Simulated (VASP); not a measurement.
# Ir4O in VASP: notebook

The runs below take Ir4O through single point, with PBE.

All numbers are computed with VASP 6.6.1; they aren't measurements. Logs are shortened: lines on timing, memory, paths and dates and some standing lists are left out, and cuts for length are marked.

## Step 1: The cell of the first run

The cell holds a slab with vacuum, 5 atoms: a = 2.737 Å, b = 3.870 Å, c = 19.460 Å, α = 90.00°, β = 90.00°, γ = 90.00°.

## Step 2: Single point, PBE

Input file INCAR:

```
SYSTEM = Ir4O
PREC = Accurate ; ENCUT = 520
EDIFF = 1E-6 ; ISMEAR = 0
SIGMA = 0.1 ; LREAL = .False.
LASPH = .True. ; NELM = 60
ALGO = Normal ; ISIF = 2
LWAVE = .False. ; LCHARG = .False.
LDIPOL = .True. ; IDIPOL = 3
DIPOL = 0.5 0.5 0.344 ; GGA = PE
NBANDS = 29
```

Input file KPOINTS:

```
regular mesh
0
Gamma
  10 7 1
  0 0 0
```

Input file POSCAR:

```
Ir4O
1.0
    2.7367600872      0.0000000000      0.0000000000
    0.0000000000      3.8703632323      0.0000000000
    0.0000000000      0.0000000000     19.4599433740
Ir O
4 1
Direct
    0.5000000000      0.5000000000      0.2055504440
    0.0000000000      0.0000000000      0.2758682253
    0.5000000000      0.5000000000      0.3454282602
    0.0000000000      0.0000000000      0.4090424736
    0.3333333333      0.1250000000      0.4839390340
```

Potentials or basis: VASP PAW PBE potentials, release 64 (Ir, O).

Run with:

```sh
> cat potpaw_PBE.64/Ir/POTCAR potpaw_PBE.64/O/POTCAR > POTCAR
> mpirun -np 1 vasp_std > vasp.out
```

OUTCAR:

```text
SYSTEM = Ir4O
   PREC = Accurate
   ENCUT = 520
   EDIFF = 1E-6
   ISMEAR = 0
   LREAL = .False.
   LASPH = .True.
   NELM = 60
   ISIF = 2
   GGA = PE

 ion  position               nearest neighbor table
   1  0.500  0.500  0.206-   3 2.72   2 2.74   2 2.74   2 2.74   2 2.74
   2  0.000  0.000  0.276-   4 2.59   3 2.73   3 2.73   3 2.73   3 2.73   1 2.74   1 2.74   1 2.74
                             1 2.74
   3  0.500  0.500  0.345-   4 2.67   4 2.67   4 2.67   4 2.67   1 2.72   2 2.73   2 2.73   2 2.73
                             2 2.73
   4  0.000  0.000  0.409-   5 1.79   5 2.38   2 2.59   3 2.67   3 2.67   3 2.67   3 2.67
   5  0.333  0.125  0.484-   4 1.79   4 2.38

  LATTYP: Found a simple orthorhombic cell.
 ALAT       =     2.7367600872
 B/A-ratio  =     1.4142135624
 C/A-ratio  =     7.1105770159

  Lattice vectors:

 A1 = (   2.7367600872,   0.0000000000,   0.0000000000)
 A2 = (   0.0000000000,   3.8703632323,   0.0000000000)
 A3 = (   0.0000000000,   0.0000000000,  19.4599433740)

Analysis of symmetry for initial positions (statically):
=====================================================================
 Subroutine PRICEL returns:
 Original cell was already a primitive cell.

 Routine SETGRP: Setting up the symmetry group for a
 simple orthorhombic supercell.

 Subroutine GETGRP returns: Found  1 space group operations
 (whereof  1 operations were pure point group operations)
 out of a pool of  8 trial point group operations.

The static configuration has the point symmetry C_1 .

Analysis of symmetry for dynamics (positions and initial velocities):
=====================================================================
 Subroutine PRICEL returns:
 Original cell was already a primitive cell.

 Routine SETGRP: Setting up the symmetry group for a
 simple orthorhombic supercell.

 Subroutine GETGRP returns: Found  1 space group operations
 (whereof  1 operations were pure point group operations)
 out of a pool of  8 trial point group operations.

The dynamic configuration has the point symmetry C_1 .

 Subroutine INISYM returns: Found  1 space group operations
 (whereof  1 operations are pure point group operations),
 and found     1 'primitive' translations

----------------------------------------------------------------------------------------

                                     Primitive cell

  volume of cell :     206.1247

  direct lattice vectors                    reciprocal lattice vectors
     2.736760087  0.000000000  0.000000000     0.365395566  0.000000000  0.000000000
     0.000000000  3.870363232  0.000000000     0.000000000  0.258373682  0.000000000
     0.000000000  0.000000000 19.459943374     0.000000000  0.000000000  0.051387611

  length of vectors
     2.736760087  3.870363232 19.459943374     0.365395566  0.258373682  0.051387611

  position of ions in fractional coordinates (direct lattice)
     0.500000000  0.500000000  0.205550444
     0.000000000  0.000000000  0.275868225
     0.500000000  0.500000000  0.345428260
     0.000000000  0.000000000  0.409042474
     0.333333333  0.125000000  0.483939034

  ion indices of the primitive-cell ions
   primitive index   ion index
                 1           1
                 2           2
                 3           3
                 4           4
                 5           5

----------------------------------------------------------------------------------------

 KPOINTS: regular mesh

Automatic generation of k-mesh.
 Grid dimensions read from file:
 generate k-points for:   10    7    1

 Generating k-lattice:

  Cartesian coordinates                     Fractional coordinates (reciprocal lattice)
     0.036539557  0.000000000  0.000000000     0.100000000  0.000000000  0.000000000
     0.000000000  0.036910526  0.000000000     0.000000000  0.142857143  0.000000000
     0.000000000  0.000000000  0.051387611     0.000000000  0.000000000  1.000000000

  Length of vectors
     0.036539557  0.036910526  0.051387611

  Shift w.r.t. Gamma in fractional coordinates (k-lattice)
     0.000000000  0.000000000  0.000000000

 Subroutine IBZKPT returns following result:
 ===========================================

 Found     36 irreducible k-points:

 Following reciprocal coordinates:
            Coordinates               Weight
  0.000000  0.000000  0.000000      1.000000
  0.100000  0.000000  0.000000      2.000000
  0.200000  0.000000  0.000000      2.000000
  0.300000  0.000000  0.000000      2.000000
  0.400000  0.000000  0.000000      2.000000
  0.500000  0.000000  0.000000      1.000000
[... 16 lines left out ...]
  0.300000 -0.285714  0.000000      2.000000
  0.400000  0.285714  0.000000      2.000000
 [... further k-points ...]
   k-points           NKPTS =     36   k-points in BZ     NKDIM =     36   number of bands    NBANDS=     29
   number of dos      NEDOS =    301   number of ions     NIONS =      5
   total plane-waves  NPLWV =  90000
   dimension x,y,z NGX =    20 NGY =   30 NGZ =  150
   dimension x,y,z NGXF=    40 NGYF=   60 NGZF=  300
   ions per type =               4   1
   NGX,Y,Z   is equivalent  to a cutoff of  12.15, 12.89, 12.81 a.u.
   NGXF,Y,Z  is equivalent  to a cutoff of  24.30, 25.77, 25.63 a.u.
 SYSTEM =  Ir4O
   PREC   = accura    normal or accurate (medium, high low for compatibility)
   ISTART =      0    job   : 0-new  1-cont  2-samecut
   ICHARG =      2    charge: 1-file 2-atom 10-const
   ISPIN  =      1    spin polarized calculation?
   LNONCOLLINEAR =      F non collinear calculations
   LSORBIT =      F    spin-orbit coupling
   LASPH  =      T    aspherical Exc in radial PAW
   ENCUT  =  520.0 eV  38.22 Ry    6.18 a.u.   5.09  7.20 36.18*2*pi/ulx,y,z
   NELM   =     60;   NELMIN=  2; NELMDL= -5     # of ELM steps
   EDIFF  = 0.1E-05   stopping-criterion for ELM
   LREAL  =      F    real-space projection
   EDIFFG = 0.1E-04   stopping-criterion for IOM
   NSW    =      0    number of steps for IOM
   IBRION =     -1    ionic relax: 0-MD 1-quasi-New 2-CG
   NFREE  =      0    steps in history (QN), initial steepest desc. (CG)
   ISIF   =      2    stress and relaxation
   ISYM   =      2    0-nonsym 1-usesym 2-fastsym
   POTIM  = 0.5000    time-step for ionic-motion
   TEBEG  =    0.0;   TEEND  =   0.0 temperature during run
   PSTRESS=    0.0 pullay stress
   NELECT =      42.0000    total number of electrons
   NUPDOWN=      -1.0000    fix difference up-down
   EMIN   =  10.00;   EMAX   =-10.00  energy-range for DOS
   EFERMI =   0.00;   METHOD = LEGACY
   ISMEAR =     0;   SIGMA  =   0.10  broadening in eV -4-tet -1-fermi 0-gaus
   EFERMI_NEDOS =   21; number of points for ismear=-14 and -15
   IALGO  =     38    algorithm
   IMIX   =      4    mixing-type and parameters
     AMIX     =   0.40;   BMIX     =  1.00
     AMIX_MAG =   1.60;   BMIX_MAG =  1.00
  volume/ion in A,a.u.               =      41.22       278.20
  Fermi-wavevector in a.u.,A,eV,Ry     =   0.963344  1.820456 12.626629  0.928031
  Thomas-Fermi vector in A             =   2.092881
   LORBIT       =      0    0 simple, 1 ext, 2 COOP (PROOUT), +10 PAW based schemes
   GGA     = PE    functional components
   LHFCALC =     F    Hartree Fock is set to
   AEXX    =    0.0000 exact exchange contribution
   IVDW    =     0    specifies the selected vdW correction
   LEPSILON=     F    determine dielectric tensor
   LRPA    =     F    only Hartree local field effects (RPA)
 non-spin polarized calculation
 Gauss-broadening in eV      SIGMA  =   0.10
  energy-cutoff  :      520.00
  volume of cell :      206.12
 maximum number of plane-waves:      5602
   NGX = 11   NGY = 15   NGZ = 73

 dipolmoment           0.000000      0.000000     -0.087382 electrons x Angstroem

 number of electron      41.9999996 magnetization

 dipolmoment           0.000000      0.000000      0.102144 electrons x Angstroem

 Free energy of the ion-electron system (eV)
  ---------------------------------------------------
  ext. energy  EPLUGINS =         0.00000000
  ---------------------------------------------------
  free energy    TOTEN  =       -37.48626795 eV

  energy without entropy =      -37.45367472  energy(sigma->0) =      -37.46997134

 E-fermi :  -1.1754     XC(G=0):  -5.3095

 val. band max:       -1.1786101289   @ k =   0.5000   0.1429   0.0000
 cond. band min:      -1.1747770091   @ k =   0.4000   0.2857   0.0000
 fundamental gap:      0.0038331199
 Fermi energy:        -1.1753623421

 k-point     1 :       0.0000    0.0000    0.0000
  band No.  band energies     occupation
      1     -20.1005      2.00000
      2     -10.8026      2.00000
      3      -8.5965      2.00000
      4      -8.0028      2.00000
      5      -7.7671      2.00000
      6      -6.9122      2.00000
[... 21 lines left out ...]
     28       3.1030      0.00000
     29       4.0239      0.00000

 k-point     2 :       0.1000    0.0000    0.0000
  band No.  band energies     occupation
      1     -20.0611      2.00000
      2     -10.5451      2.00000
      3      -8.3327      2.00000
      4      -7.7628      2.00000
      5      -7.6915      2.00000
      6      -6.7539      2.00000
[... 21 lines left out ...]
     28       3.7564      0.00000
     29       4.3375      0.00000

 k-point     3 :       0.2000    0.0000    0.0000
  band No.  band energies     occupation
      1     -19.9602      2.00000
      2      -9.8767      2.00000
      3      -7.8977      2.00000
      4      -7.5569      2.00000
      5      -7.1367      2.00000
      6      -6.9223      2.00000
[... 638 lines left out ...]
      5      -6.9216      2.00000
      6      -6.7028      2.00000
[... 21 lines left out ...]
     28       4.2214      0.00000
     29       5.1839      0.00000

 k-point    24 :       0.4000    0.2857    0.0000
  band No.  band energies     occupation
      1     -19.7338      2.00000
      2      -8.5215      2.00000
      3      -7.9312      2.00000
      4      -7.4113      2.00000
      5      -7.1385      2.00000
      6      -6.8384      2.00000
[... 21 lines left out ...]
     28       5.0074      0.00000
     29       5.6095      0.00000

 [... further k-points ...]

------------------------ aborting loop because EDIFF is reached ----------------------------------------

 vacuum level on the upper side and lower side of the slab       (xc-potential included)         0.841        -0.857

  FORCE on cell =-STRESS in cart. coord.  units (eV):
  Direction    XX          YY          ZZ          XY          YZ          ZX
  --------------------------------------------------------------------------------------
  -------------------------------------------------------------------------------------
  Total       -3.8940696     -2.0446206      2.0771130      0.8734217     -0.3904067      1.5965376
  in kB      -30.2680376    -15.8925389     16.1450982      6.7889803     -3.0345749     12.4096547
  external PRESSURE =     -10.0051594 kB  Pullay stress =       0.0000000 kB

 VOLUME and BASIS-vectors are now :
 -----------------------------------------------------------------------------
  energy-cutoff  :      520.00
  volume of cell :      206.12
      direct lattice vectors                 reciprocal lattice vectors
     2.736760087  0.000000000  0.000000000     0.365395566  0.000000000  0.000000000
     0.000000000  3.870363232  0.000000000     0.000000000  0.258373682  0.000000000
     0.000000000  0.000000000 19.459943374     0.000000000  0.000000000  0.051387611

 POSITION                                       TOTAL-FORCE (eV/Angst)
 -----------------------------------------------------------------------------------
      1.36838      1.93518      4.00000        -0.014780     -0.002148      0.865959
      0.00000      0.00000      5.36838        -0.179808     -0.315996     -1.417862
      1.36838      1.93518      6.72201         0.298497      0.471672     -0.976941
      0.00000      0.00000      7.95994        -1.093395      0.281429      1.068087
      0.91225      0.48380      9.41743         0.989486     -0.434958      0.460757
 -----------------------------------------------------------------------------------
    total drift:                               -0.000192     -0.000124     -0.000371

  FREE ENERGIE OF THE ION-ELECTRON SYSTEM (eV)
  ---------------------------------------------------
  free  energy   TOTEN  =       -37.4862679542 eV

  energy  without entropy=      -37.4536747198  energy(sigma->0) =      -37.46997134

 vacuum level on the upper side and lower side of the slab         5.703         3.957
```

Run time: 3.5 min. Hardware: 1 thread of AMD EPYC 9R45 (Zen 5), shared host; peak memory 0.36 GiB.

What came out:

```yaml
Free_energy: -37.4863 eV
Largest_force: 1.554 eV/Å
Band_gap_on_the_k_mesh: zero (bands 21 and 22 overlap by 0.90 eV)
```

Forces in eV/Å, atoms in the order of the input:
```
Ir  -0.015 -0.002  0.866
Ir  -0.180 -0.316 -1.418
Ir   0.298  0.472 -0.977
Ir  -1.093  0.281  1.068
O    0.989 -0.435  0.461
```

Caveat: spin-orbit coupling is left out, which moves the levels of the heavy elements.

## Step 3: Single point, PBE

Input file INCAR:

```
  ALGO = Normal
  DIPOL = 0.5 0.5 0.338
  EDIFF = 1E-7
  ENCUT = 520
  GGA = PE
  IDIPOL = 3
  ISIF = 2
  ISMEAR = 0
  LASPH = T
  LCHARG = F
  LDIPOL = T
  LREAL = F
  LWAVE = F
  NBANDS = 29
  NELM = 60
  PREC = Accurate
  SIGMA = 0.1
```

Input file KPOINTS:

```
k-points
0
Gamma
  10 7 1
```

Edit POSCAR of step 2 so:

```diff
@@ -12,2 +12,2 @@
     0.0000000000      0.0000000000      0.4090424736
-    0.3333333333      0.1250000000      0.4839390340
+    0.3333333333      0.3750000000      0.4519657504
```

Potentials or basis: VASP PAW PBE potentials, release 64 (Ir, O).

Run with:

```sh
> cat potpaw_PBE.64/Ir/POTCAR potpaw_PBE.64/O/POTCAR > POTCAR
> mpirun -np 1 vasp_std > vasp.out
```

Wall time 3.6 min (1 thread of AMD EPYC 9R45 (Zen 5), shared host); peak memory 0.35 GiB.

It converged, with:

```
Free energy            : -36.9855 eV
Largest force          : 2.253 eV/Å
Band gap on the k mesh : zero (bands 21 and 22 overlap by 0.78 eV)
```

Forces in eV/Å, atoms in the order of the input:
```
Ir   0.066 -0.003  1.605
Ir  -0.424 -0.616 -2.125
Ir  -0.134  0.718 -0.102
Ir  -0.626 -0.794  0.451
O    1.118  0.696  0.171
```

Levels at points of the mesh, in eV from the Fermi level:
```csv
k point,band 17,band 18,band 19,band 20,band 21,band 22,band 23,band 24,band 25,band 26
"(0.00, 0.00, 0.00)",-1.85,-1.54,-1.10,-0.66,-0.43,-0.11,0.07,0.39,1.02,1.34
"(0.50, 0.00, 0.00)",-0.46,-0.10,0.07,0.46,0.55,0.93,1.00,1.69,2.71,2.89
```

Caveat: spin-orbit coupling is left out, which moves the levels of the heavy elements.

## Step 4: Single point, PBE

Input file INCAR:

```
PREC     = Accurate       # precision mode
ENCUT    = 520            # plane-wave cutoff, eV
EDIFF    = 1E-7           # SCF threshold, eV
ISMEAR   = 0              # smearing method
SIGMA    = 0.1            # smearing width, eV
LREAL    = F              # projectors in reciprocal space
LASPH    = T              # aspherical terms in the spheres
NELM     = 100            # most SCF steps
ALGO     = Normal         # electronic algorithm
ISIF     = 2              # what is computed and relaxed
LWAVE    = F              # write WAVECAR
LCHARG   = F              # write CHGCAR
LDIPOL   = T            
IDIPOL   = 3            
DIPOL    = 0.5 0.5 0.346
GGA      = PE             # functional
NBANDS   = 29             # bands
```

Input file KPOINTS:

```
regular mesh
0
Gamma
  10 7 1
```

Edit POSCAR of step 3 so:

```diff
@@ -12,2 +12,2 @@
     0.0000000000      0.0000000000      0.4090424736
-    0.3333333333      0.3750000000      0.4519657504
+    0.1666666667      0.1250000000      0.4920667330
```

Potentials or basis: VASP PAW PBE potentials, release 64 (Ir, O).

Run with:

```sh
> cat potpaw_PBE.64/Ir/POTCAR potpaw_PBE.64/O/POTCAR > POTCAR
> mpirun -np 1 vasp_std > vasp.out
```

OUTCAR:

```text
PREC = Accurate
   ENCUT = 520
   EDIFF = 1E-7
   ISMEAR = 0
   LREAL = F
   LASPH = T
   NELM = 100
   ISIF = 2
   GGA = PE

 ion  position               nearest neighbor table
   1  0.500  0.500  0.206-   3 2.72   2 2.74   2 2.74   2 2.74   2 2.74
   2  0.000  0.000  0.276-   4 2.59   3 2.73   3 2.73   3 2.73   3 2.73   1 2.74   1 2.74   1 2.74
                             1 2.74
   3  0.500  0.500  0.345-   4 2.67   4 2.67   4 2.67   4 2.67   1 2.72   2 2.73   2 2.73   2 2.73
                             2 2.73
   4  0.000  0.000  0.409-   5 1.75   2 2.59   3 2.67   3 2.67   3 2.67   3 2.67
   5  0.167  0.125  0.492-   4 1.75

[... 979 lines left out ...]
  -------------------------------------------------------------------------------------
  Total       -3.0096704     -3.0488391      2.7642220      0.0314775     -0.2153327     -0.6581055
  in kB      -23.3937310    -23.6981834     21.4858962      0.2446702     -1.6737499     -5.1153584
  external PRESSURE =      -8.5353394 kB  Pullay stress =       0.0000000 kB

 VOLUME and BASIS-vectors are now :
 -----------------------------------------------------------------------------
  energy-cutoff  :      520.00
  volume of cell :      206.12
      direct lattice vectors                 reciprocal lattice vectors
     2.736760087  0.000000000  0.000000000     0.365395566  0.000000000  0.000000000
     0.000000000  3.870363232  0.000000000     0.000000000  0.258373682  0.000000000
     0.000000000  0.000000000 19.459943374     0.000000000  0.000000000  0.051387611

 POSITION                                       TOTAL-FORCE (eV/Angst)
 -----------------------------------------------------------------------------------
      1.36838      1.93518      4.00000        -0.017258      0.013276      0.852176
      0.00000      0.00000      5.36838        -0.141184     -0.338830     -1.833525
      1.36838      1.93518      6.72201         0.065123      0.640030     -0.293641
      0.00000      0.00000      7.95994         0.719932     -0.160498      0.608997
      0.45613      0.48380      9.57559        -0.626613     -0.153978      0.665993
 -----------------------------------------------------------------------------------
    total drift:                               -0.000606      0.000019     -0.000109

  FREE ENERGIE OF THE ION-ELECTRON SYSTEM (eV)
  ---------------------------------------------------
  free  energy   TOTEN  =       -37.5181865692 eV

  energy  without entropy=      -37.4802276201  energy(sigma->0) =      -37.49920709

 vacuum level on the upper side and lower side of the slab         5.818         3.874
```

Run time: 3.9 min. Hardware: 1 thread of AMD EPYC 9R45 (Zen 5), shared host; peak memory 0.35 GiB.

What came out:

```yaml
Free_energy: -37.5182 eV
Largest_force: 1.870 eV/Å
Band_gap_on_the_k_mesh: zero (bands 21 and 22 overlap by 0.98 eV)
```

Forces in eV/Å, atoms in the order of the input:
```
Ir  -0.017  0.013  0.852
Ir  -0.141 -0.339 -1.834
Ir   0.065  0.640 -0.294
Ir   0.720 -0.160  0.609
O   -0.627 -0.154  0.666
```

Levels at points of the mesh, in eV from the Fermi level:
```csv
k point,band 18,band 19,band 20,band 21,band 22,band 23,band 24,band 25
"(0.00, 0.00, 0.00)",-1.64,-1.28,-0.96,-0.28,0.07,0.10,0.40,0.59
"(0.50, 0.00, 0.00)",-0.11,0.06,0.44,0.63,0.98,1.10,1.80,2.61
```

Caveat: spin-orbit coupling is left out, which moves the levels of the heavy elements.

## Step 5: Summary

| cell | gap on the mesh (eV) | largest force (eV/Å) |
| --- | --- | --- |
| as given, atomic positions A | none | 1.55 |
| as given, atomic positions B | none | 2.25 |
| as given, atomic positions C | none | 1.87 |

Alike in all rows: task single point; level PBE; potentials or basis VASP PAW PBE potentials, release 64 (Ir, O); no spin polarisation; k mesh 10 × 7 × 1; cutoff (eV) 520; smearing gaussian 0.1 eV.

Caveats: spin-orbit coupling is left out, which moves the levels of the heavy elements.

Absolute energies hang on the potentials; compare differences alone.

The gap in the log of VASP goes by the Fermi energy; the results here count the filled bands.